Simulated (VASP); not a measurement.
LiTaO3, 10 atoms in the cell. The structure is trigonal, space group R3c (No. 161). Conventional cell: a = 5.154 Å, b = 5.154 Å, c = 13.783 Å, α = 90.00°, β = 90.00°, γ = 120.00°. Ta (site symmetry 3) has 6 O at 1.91 to 2.07 Å within 2.5 Å. Within 2.5 Å of O (site symmetry 1) lie 2 Ta at 1.91 to 2.07 Å and 2 Li at 2.04 to 2.31 Å. Within 2.7 Å of Li (site symmetry 3) lie 6 O at 2.04 to 2.31 Å. 

```yaml
Program: VASP 6.6.1
Task: single point
Functional: revPBE
Potentials_or_basis: VASP PAW PBE potentials, release 64 (Ta_pv, O, Li_sv)
Cutoff: 650 eV
k_mesh: 6 × 6 × 6
Occupations: gaussian, width 0.03 eV
Spin: no spin polarisation
Tolerance_level: tight
Purpose: restart
Start: from scratch
Further_INCAR_settings: ALGO = Normal; EDIFF = 1e-06
```

Potentials or basis: VASP PAW PBE potentials, release 64 (Ta_pv, O, Li_sv).

Launch:

```bash
$ cat potpaw_PBE.64/Ta_pv/POTCAR potpaw_PBE.64/O/POTCAR potpaw_PBE.64/Li_sv/POTCAR > POTCAR
$ mpirun -np 1 vasp_std > vasp.out
```

Hardware: 1 thread of Intel(R) Xeon(R) Platinum 8259CL CPU @ 2.50GHz (Skylake/Cascade Lake) (shared host).

Question: Estimate the wall time of this run.

Answer: Wall time 3.7 min on 1 thread of Intel(R) Xeon(R) Platinum 8259CL CPU @ 2.50GHz (Skylake/Cascade Lake), with other jobs on the host, peak memory 0.41 GiB. Counts: scf iterations 15, k points 32.
